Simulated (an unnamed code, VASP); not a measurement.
**One calculation of ZrTeSe, two programs**

```
Zr Se Te
1.0
     3.77501    0.00000    0.00000
    -1.88750    3.26925    0.00000
     0.00000    0.00000   32.00000
Zr Se Te
1 1 1
Direct
  0.00000 0.00000 0.50414
  0.33333 0.66667 0.55323
  0.33333 0.66667 0.44262
```

Alike in both runs: functional PBE; dispersion D3(BJ); k mesh 6 × 6 × 1; occupations gaussian, width 0.1 eV; no spin polarisation.

The unnamed code relaxed the structure, and its values are those at the end. VASP's run is a single point on that final structure, the one shown.

|  | VASP | unnamed code |
| --- | --- | --- |
| version | VASP 6.6.1 | unnamed code |
| potentials or method | VASP PAW PBE potentials, release 64 (Zr_sv, Se, Te), cutoff 400 eV | scalar-relativistic, plane waves, PAW |
| valence electrons in the cell | 24 | 44 |

|  | VASP | unnamed code | unnamed code less VASP |
| --- | --- | --- | --- |
| gap on the k mesh at the Fermi level (eV) | 0.37 | 0.37 | -0.001 |
| least direct gap on the mesh (eV) | 0.68 | 0.68 | 0.000 |
| rms of the force components (eV/Å) | 0.007 | 0.004 | -0.0034 |

VASP's potentials hold 24 valence electrons a cell and the unnamed code's 44, so a difference there can come from the potentials and not from the codes.

Spin-orbit coupling is off throughout.

Cost of the runs:

- unnamed code: 60 s of wall time on 1 thread of an Intel Xeon Platinum 8259CL (Skylake/Cascade Lake), started by `dft run input.yaml --threads 1 --pin off --max-ram 3072MiB --backend cpu --events-out ev --progress --plain --runs-dir out`.

Each run was timed once on a shared host, so it is rough. The unnamed code's time covers its whole relaxation, of 6 steps. The unnamed code was a development build.
